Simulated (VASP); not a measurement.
# Hf (P6_3/mmc) in VASP: a series of runs

Runs on Hf. Level: LDA. Tasks: single point.

Program: VASP 6.6.1. These are calculated values, not measurements. Logs are shortened: lines on timing, memory, paths and dates and some standing lists are left out, and cuts for length are marked.

## (1) The cell of the first run

It takes space group P6_3/mmc (No. 194, hexagonal). The conventional cell has a = 2.287 Å, b = 2.287 Å, c = 3.953 Å, α = 90.00°, β = 90.00°, γ = 120.00°. Within 3.0 Å of Hf (site symmetry -6m2) lie 12 Hf at 2.29 to 2.38 Å.

## (2) Single point, LDA (8.96 Å³/atom)

INCAR

```
SYSTEM = Hf
PREC = Accurate
ENCUT = 500
EDIFF = 1E-6
ISMEAR = -1
SIGMA = 0.1
LREAL = .FALSE.
LASPH = .TRUE.
NELM = 120
ALGO = Normal
ISIF = 2
LWAVE = .FALSE.
LCHARG = .FALSE.
GGA = CA
NBANDS = 17
GGA_COMPAT = .FALSE.
```

KPOINTS

```
Automatic mesh
0
G
  16 16 9
  0 0 0
```

POSCAR

```
Hf
1.0
    2.2874821999      0.0000000000      0.0000000000
   -1.1437410999      1.9810176958      0.0000000000
    0.0000000000      0.0000000000      3.9527417086
Hf
2
Direct
    0.3333333333      0.6666666667      0.2500000000
    0.6666666667      0.3333333333      0.7500000000
```

Potentials or basis: VASP PAW LDA potentials, release 64 (Hf_pv).

Command:

```sh
> cat potpaw_LDA.64/Hf_pv/POTCAR > POTCAR
> mpirun -np 1 vasp_std > vasp.out
```

OUTCAR:

```text
SYSTEM = Hf
   PREC = Accurate
   ENCUT = 500
   EDIFF = 1E-6
   ISMEAR = -1
   LREAL = .FALSE.
   LASPH = .TRUE.
   NELM = 120
   ISIF = 2
   GGA = CA

 ion  position               nearest neighbor table
   1  0.333  0.667  0.250-   2 2.38   2 2.38   2 2.38   2 2.38   2 2.38   2 2.38   2 3.30   2 3.30
                             2 3.30   2 3.30   2 3.30   2 3.30
   2  0.667  0.333  0.750-   1 2.38   1 2.38   1 2.38   1 2.38   1 2.38   1 2.38   1 3.30   1 3.30
                             1 3.30   1 3.30   1 3.30   1 3.30

  LATTYP: Found a hexagonal cell.
 ALAT       =     2.2874821999
 C/A-ratio  =     1.7279879637

  Lattice vectors:

 A1 = (   2.2874821999,   0.0000000000,   0.0000000000)
 A2 = (  -1.1437410999,   1.9810176958,   0.0000000000)
 A3 = (   0.0000000000,   0.0000000000,   3.9527417086)

Analysis of symmetry for initial positions (statically):
=====================================================================
 Subroutine PRICEL returns:
 Original cell was already a primitive cell.

 Routine SETGRP: Setting up the symmetry group for a
 hexagonal supercell.

 Subroutine GETGRP returns: Found 24 space group operations
 (whereof 12 operations were pure point group operations)
 out of a pool of 24 trial point group operations.

The static configuration has the point symmetry D_3d.
 The point group associated with its full space group is D_6h.

Analysis of symmetry for dynamics (positions and initial velocities):
=====================================================================
 Subroutine PRICEL returns:
 Original cell was already a primitive cell.

 Routine SETGRP: Setting up the symmetry group for a
 hexagonal supercell.

 Subroutine GETGRP returns: Found 24 space group operations
 (whereof 12 operations were pure point group operations)
 out of a pool of 24 trial point group operations.

The dynamic configuration has the point symmetry D_3d.
 The point group associated with its full space group is D_6h.

 Subroutine INISYM returns: Found 24 space group operations
 (whereof 12 operations are pure point group operations),
 and found     1 'primitive' translations

----------------------------------------------------------------------------------------

                                     Primitive cell

  volume of cell :      17.9120

  direct lattice vectors                    reciprocal lattice vectors
     2.287482200  0.000000000  0.000000000     0.437161872  0.252395524  0.000000000
    -1.143741100  1.981017696  0.000000000     0.000000000  0.504791049  0.000000000
     0.000000000  0.000000000  3.952741709     0.000000000  0.000000000  0.252988956

  length of vectors
     2.287482200  2.287482200  3.952741709     0.504791049  0.504791049  0.252988956

  position of ions in fractional coordinates (direct lattice)
     0.333333333  0.666666667  0.250000000
     0.666666667  0.333333333  0.750000000

  ion indices of the primitive-cell ions
   primitive index   ion index
                 1           1
                 2           2

----------------------------------------------------------------------------------------

 KPOINTS: Automatic mesh

Automatic generation of k-mesh.
 Grid dimensions read from file:
 generate k-points for:   16   16    9

 Generating k-lattice:

  Cartesian coordinates                     Fractional coordinates (reciprocal lattice)
     0.027322617  0.015774720  0.000000000     0.062500000 -0.000000000  0.000000000
     0.000000000  0.031549441  0.000000000     0.000000000  0.062500000  0.000000000
     0.000000000  0.000000000  0.028109884     0.000000000  0.000000000  0.111111111

  Length of vectors
     0.031549441  0.031549441  0.028109884

  Shift w.r.t. Gamma in fractional coordinates (k-lattice)
     0.000000000  0.000000000  0.000000000

 Subroutine IBZKPT returns following result:
 ===========================================

 Found    150 irreducible k-points:

 Following reciprocal coordinates:
            Coordinates               Weight
  0.000000  0.000000  0.000000      1.000000
  0.062500 -0.000000  0.000000      6.000000
  0.125000 -0.000000  0.000000      6.000000
  0.187500 -0.000000  0.000000      6.000000
  0.250000 -0.000000  0.000000      6.000000
  0.312500 -0.000000  0.000000      6.000000
[... 16 lines left out ...]
  0.187500  0.187500  0.000000      6.000000
  0.250000  0.187500  0.000000     12.000000
 [... further k-points ...]
   k-points           NKPTS =    150   k-points in BZ     NKDIM =    150   number of bands    NBANDS=     17
   number of dos      NEDOS =    301   number of ions     NIONS =      2
   total plane-waves  NPLWV =   9720
   dimension x,y,z NGX =    18 NGY =   18 NGZ =   30
   dimension x,y,z NGXF=    36 NGYF=   36 NGZF=   60
   ions per type =               2
   NGX,Y,Z   is equivalent  to a cutoff of  13.08, 13.08, 12.62 a.u.
   NGXF,Y,Z  is equivalent  to a cutoff of  26.16, 26.16, 25.24 a.u.
 SYSTEM =  Hf
   PREC   = accura    normal or accurate (medium, high low for compatibility)
   ISTART =      0    job   : 0-new  1-cont  2-samecut
   ICHARG =      2    charge: 1-file 2-atom 10-const
   ISPIN  =      1    spin polarized calculation?
   LNONCOLLINEAR =      F non collinear calculations
   LSORBIT =      F    spin-orbit coupling
   LASPH  =      T    aspherical Exc in radial PAW
   ENCUT  =  500.0 eV  36.75 Ry    6.06 a.u.   4.17  4.17  7.21*2*pi/ulx,y,z
   NELM   =    120;   NELMIN=  2; NELMDL= -5     # of ELM steps
   EDIFF  = 0.1E-05   stopping-criterion for ELM
   LREAL  =      F    real-space projection
   EDIFFG = 0.1E-04   stopping-criterion for IOM
   NSW    =      0    number of steps for IOM
   IBRION =     -1    ionic relax: 0-MD 1-quasi-New 2-CG
   NFREE  =      0    steps in history (QN), initial steepest desc. (CG)
   ISIF   =      2    stress and relaxation
   ISYM   =      2    0-nonsym 1-usesym 2-fastsym
   POTIM  = 0.5000    time-step for ionic-motion
   TEBEG  =    0.0;   TEEND  =   0.0 temperature during run
   PSTRESS=    0.0 pullay stress
   NELECT =      20.0000    total number of electrons
   NUPDOWN=      -1.0000    fix difference up-down
   EMIN   =  10.00;   EMAX   =-10.00  energy-range for DOS
   EFERMI =   0.00;   METHOD = LEGACY
   ISMEAR =    -1;   SIGMA  =   0.10  broadening in eV -4-tet -1-fermi 0-gaus
   EFERMI_NEDOS =   21; number of points for ismear=-14 and -15
   IALGO  =     38    algorithm
   IMIX   =      4    mixing-type and parameters
     AMIX     =   0.40;   BMIX     =  1.00
     AMIX_MAG =   1.60;   BMIX_MAG =  1.00
  volume/ion in A,a.u.               =       8.96        60.44
  Fermi-wavevector in a.u.,A,eV,Ry     =   1.698387  3.209486 39.246256  2.884518
  Thomas-Fermi vector in A             =   2.778896
   LORBIT       =      0    0 simple, 1 ext, 2 COOP (PROOUT), +10 PAW based schemes
   GGA     = CA    functional components
   LHFCALC =     F    Hartree Fock is set to
   AEXX    =    0.0000 exact exchange contribution
   IVDW    =     0    specifies the selected vdW correction
   LEPSILON=     F    determine dielectric tensor
   LRPA    =     F    only Hartree local field effects (RPA)
 non-spin polarized calculation
  energy-cutoff  :      500.00
  volume of cell :       17.91
 maximum number of plane-waves:       476
 NGX is ok and might be reduce to    18

 number of electron      19.9999999 magnetization

 Free energy of the ion-electron system (eV)
  ---------------------------------------------------
  ext. energy  EPLUGINS =         0.00000000
  ---------------------------------------------------
  free energy    TOTEN  =        -4.52179906 eV

  energy without entropy =       -4.49159010  energy(sigma->0) =       -4.50669458

 E-fermi :  13.6337     XC(G=0): -16.3466

 val. band max:       13.6314892440   @ k =   0.1875  -0.0000   0.0000
 cond. band min:      13.6361793402   @ k =   0.0625  -0.0000   0.2222
 fundamental gap:      0.0046900962
 Fermi energy:        13.6336525890

 k-point     1 :       0.0000    0.0000    0.0000
  band No.  band energies     occupation
      1     -22.2717      2.00000
      2     -13.3767      2.00000
      3     -13.3767      2.00000
      4     -13.2660      2.00000
      5     -12.4421      2.00000
      6     -12.4421      2.00000
[... 9 lines left out ...]
     16      23.0781      0.00000
     17      25.6114      0.00000

 k-point     2 :       0.0625   -0.0000    0.0000
  band No.  band energies     occupation
      1     -22.1732      2.00000
      2     -13.8463      2.00000
      3     -13.5043      2.00000
      4     -13.2881      2.00000
      5     -12.8852      2.00000
      6     -12.4924      2.00000
[... 9 lines left out ...]
     16      21.4588      0.00000
     17      26.0289      0.00000

 k-point     3 :       0.1250   -0.0000    0.0000
  band No.  band energies     occupation
      1     -21.8815      2.00000
      2     -15.0770      2.00000
      3     -14.0449      2.00000
      4     -13.8403      2.00000
      5     -13.3624      2.00000
      6     -12.6488      2.00000
[... 9 lines left out ...]
     16      19.8936      0.00000
     17      26.9267      0.00000

 k-point     4 :       0.1875   -0.0000    0.0000
  band No.  band energies     occupation
      1     -21.4086      2.00000
      2     -16.7012      2.00000
      3     -15.5772      2.00000
      4     -14.2906      2.00000
      5     -13.5104      2.00000
      6     -12.8998      2.00000
[... 9 lines left out ...]
     16      19.5117      0.00000
     17      27.3438      0.00000

 k-point     5 :       0.2500   -0.0000    0.0000
  band No.  band energies     occupation
      1     -20.7767      2.00000
      2     -18.3871      2.00000
      3     -17.1756      2.00000
      4     -14.7668      2.00000
      5     -13.7616      2.00000
      6     -13.2024      2.00000
[... 9 lines left out ...]
     16      21.8703      0.00000
     17      27.3431      0.00000

 k-point     6 :       0.3125   -0.0000    0.0000
  band No.  band energies     occupation
      1     -20.0241      2.00000
      2     -19.8994      2.00000
      3     -18.6200      2.00000
      4     -15.1999      2.00000
      5     -14.1395      2.00000
      6     -13.5022      2.00000
[... 9 lines left out ...]
     16      24.6239      0.00000
     17      27.2709      0.00000

 k-point     7 :       0.3750   -0.0000    0.0000
  band No.  band energies     occupation
      1     -21.0807      2.00000
      2     -19.7569      2.00000
      3     -19.2183      2.00000
      4     -15.5406      2.00000
      5     -14.6355      2.00000
      6     -13.7511      2.00000
[... 9 lines left out ...]
     16      27.2316      0.00000
     17      27.6519      0.00000

 k-point     8 :       0.4375   -0.0000    0.0000
  band No.  band energies     occupation
      1     -21.8285      2.00000
      2     -20.4812      2.00000
      3     -18.4981      2.00000
      4     -15.7569      2.00000
      5     -15.1544      2.00000
      6     -13.9141      2.00000
[... 9 lines left out ...]
     16      28.6613      0.00000
     17      28.8180      0.00000
[... 203 lines left out ...]
      1     -19.7756      2.00000
      2     -19.7671      2.00000
      3     -18.9129      2.00000
      4     -15.8199      2.00000
      5     -14.4181      2.00000
      6     -14.2543      2.00000
[... 9 lines left out ...]
     16      26.9093      0.00000
     17      27.2509      0.00000

 k-point    20 :       0.3125    0.1250    0.0000
  band No.  band energies     occupation
      1     -20.8536      2.00000
      2     -19.7303      2.00000
      3     -18.9828      2.00000
      4     -16.4012      2.00000
      5     -14.7758      2.00000
      6     -14.7493      2.00000
[... 9 lines left out ...]
     16      26.8816      0.00000
     17      27.2529      0.00000

 k-point    21 :       0.3750    0.1250    0.0000
  band No.  band energies     occupation
      1     -21.5482      2.00000
      2     -20.2649      2.00000
      3     -18.2640      2.00000
      4     -16.7675      2.00000
      5     -15.2716      2.00000
      6     -15.0049      2.00000
[... 9 lines left out ...]
     16      27.0286      0.00000
     17      27.2459      0.00000

 k-point    22 :       0.4375    0.1250    0.0000
  band No.  band energies     occupation
      1     -21.7867      2.00000
      2     -20.4511      2.00000
      3     -17.9262      2.00000
      4     -16.8918      2.00000
      5     -15.5411      2.00000
      6     -15.0837      2.00000
[... 9 lines left out ...]
     16      27.2227      0.00000
     17      27.6143      0.00000

 k-point    23 :       0.1875    0.1875    0.0000
  band No.  band energies     occupation
      1     -19.8490      2.00000
      2     -19.1397      2.00000
      3     -19.0996      2.00000
      4     -15.8445      2.00000
      5     -14.7616      2.00000
      6     -14.2028      2.00000
[... 9 lines left out ...]
     16      26.3135      0.00000
     17      27.2489      0.00000

 k-point    24 :       0.2500    0.1875    0.0000
  band No.  band energies     occupation
      1     -20.1917      2.00000
      2     -19.6317      2.00000
      3     -19.0940      2.00000
      4     -16.6813      2.00000
      5     -15.4301      2.00000
      6     -14.6471      2.00000
[... 9 lines left out ...]
     16      26.0080      0.00000
     17      27.2600      0.00000

 [... further k-points ...]

------------------------ aborting loop because EDIFF is reached ----------------------------------------

  FORCE on cell =-STRESS in cart. coord.  units (eV):
  Direction    XX          YY          ZZ          XY          YZ          ZX
  --------------------------------------------------------------------------------------
  -------------------------------------------------------------------------------------
  Total       51.2542742     51.2542742     51.1870574      0.0000000      0.0000000     -0.0000000
  in kB     4584.5441106   4584.5441105   4578.5317690      0.0000001      0.0000000     -0.0000000
  external PRESSURE =    4582.5399967 kB  Pullay stress =       0.0000000 kB

 VOLUME and BASIS-vectors are now :
 -----------------------------------------------------------------------------
  energy-cutoff  :      500.00
  volume of cell :       17.91
      direct lattice vectors                 reciprocal lattice vectors
     2.287482200  0.000000000  0.000000000     0.437161872  0.252395524  0.000000000
    -1.143741100  1.981017696  0.000000000     0.000000000  0.504791049  0.000000000
     0.000000000  0.000000000  3.952741709     0.000000000  0.000000000  0.252988956

 POSITION                                       TOTAL-FORCE (eV/Angst)
 -----------------------------------------------------------------------------------
     -0.00000      1.32068      0.98819         0.000000      0.000000      0.000000
      1.14374      0.66034      2.96456        -0.000000      0.000000      0.000000
 -----------------------------------------------------------------------------------
    total drift:                                0.000000     -0.000000      0.000000

  FREE ENERGIE OF THE ION-ELECTRON SYSTEM (eV)
  ---------------------------------------------------
  free  energy   TOTEN  =        -4.5217990603 eV

  energy  without entropy=       -4.4915900997  energy(sigma->0) =       -4.50669458
```

Wall time 33 s (1 thread of Intel Xeon 8481C, shared host); peak memory 0.15 GiB.

Results:

```yaml
Free_energy: -4.5218 eV
Pressure: 458.3 GPa
Band_gap_on_the_k_mesh: zero (bands 10 and 11 overlap by 1.81 eV)
```

Caveat: the cell stands under pressure; spin-orbit coupling is left out, which moves the levels of the heavy elements.

## (3) Single point, LDA (16.25 Å³/atom)

This run uses another cell than the first one, of 16.25 Å³/atom.

INCAR

```
SYSTEM = Hf
PREC = Accurate
ENCUT = 500
EDIFF = 1E-6
ISMEAR = -1
SIGMA = 0.1
LREAL = .False.
LASPH = .True.
NELM = 120
ALGO = Normal
ISIF = 2
LWAVE = .False.
LCHARG = .False.
GGA = CA
NBANDS = 17
GGA_COMPAT = .False.
```

KPOINTS

```
Automatic mesh
0
Gamma
  16 16 9
  0 0 0
```

POSCAR

```
Hf
1.0
    2.8390814553      0.0000000000      0.0000000000
   -1.4195407276      2.4587166637      0.0000000000
    0.0000000000      0.0000000000      4.6546209961
Hf
2
Direct
    0.3333333333      0.6666666667      0.2500000000
    0.6666666667      0.3333333333      0.7500000000
```

Potentials or basis: VASP PAW LDA potentials, release 64 (Hf_pv).

Command:

```sh
> cat potpaw_LDA.64/Hf_pv/POTCAR > POTCAR
> mpirun -np 1 vasp_std > vasp.out
```

It took 65 s on 1 thread of Intel Xeon 8481C, shared host; peak memory 0.19 GiB.

Results (log left out):

```
Free energy            : -20.3289 eV
Pressure               : 45.0 GPa
Band gap on the k mesh : zero (bands 10 and 11 overlap by 1.83 eV)
```

Levels at points of the mesh, in eV from the Fermi level:
| k point | band 6 | band 7 | band 8 | band 9 | band 10 | band 11 | band 12 | band 13 | band 14 | band 15 |
| --- | --- | --- | --- | --- | --- | --- | --- | --- | --- | --- |
| (0.00, 0.00, 0.00) | -28.83 | -8.19 | -4.82 | 1.05 | 1.20 | 1.20 | 2.22 | 2.30 | 2.30 | 3.64 |
| (0.50, 0.00, 0.00) | -29.12 | -4.19 | -3.88 | -3.49 | 0.49 | 0.86 | 1.12 | 2.18 | 8.60 | 8.89 |

Caveat: the cell stands under pressure; spin-orbit coupling is left out, which moves the levels of the heavy elements.

## (4) Single point, LDA (16.25 Å³/atom)

This run uses another cell than the first one, of 16.25 Å³/atom.

INCAR

```
ALGO     = Normal         # electronic algorithm
EDIFF    = 1E-6           # SCF threshold, eV
ENCUT    = 500            # plane-wave cutoff, eV
GGA      = CA             # functional
GGA_COMPAT= F            
ISIF     = 2              # what is computed and relaxed
ISMEAR   = -1             # smearing method
LASPH    = T              # aspherical terms in the spheres
LCHARG   = F              # write CHGCAR
LREAL    = F              # projectors in reciprocal space
LWAVE    = F              # write WAVECAR
NBANDS   = 17             # bands
NELM     = 120            # most SCF steps
PREC     = Accurate       # precision mode
SIGMA    = 0.1            # smearing width, eV
```

KPOINTS

```
k-points
0
Gamma
  16 16 9
```

POSCAR is that of step 3.

Command:

```sh
> cat potpaw_LDA.64/Hf_pv/POTCAR > POTCAR
> mpirun -np 1 vasp_std > vasp.out
```

Run time: 34 s. Hardware: 1 thread of Intel Xeon (Emerald Rapids), shared host; peak memory 0.19 GiB.

The run converged. Its results:

```
Free energy            : -20.3289 eV
Pressure               : 45.0 GPa
Band gap on the k mesh : zero (bands 10 and 11 overlap by 1.83 eV)
```

Levels at points of the mesh, in eV from the Fermi level:
| k point | band 6 | band 7 | band 8 | band 9 | band 10 | band 11 | band 12 | band 13 | band 14 | band 15 |
| --- | --- | --- | --- | --- | --- | --- | --- | --- | --- | --- |
| (0.00, 0.00, 0.00) | -28.83 | -8.19 | -4.82 | 1.05 | 1.20 | 1.20 | 2.22 | 2.30 | 2.30 | 3.64 |
| (0.50, 0.00, 0.00) | -29.12 | -4.19 | -3.88 | -3.49 | 0.49 | 0.86 | 1.12 | 2.18 | 8.60 | 8.89 |

Caveat: the cell stands under pressure; spin-orbit coupling is left out, which moves the levels of the heavy elements.
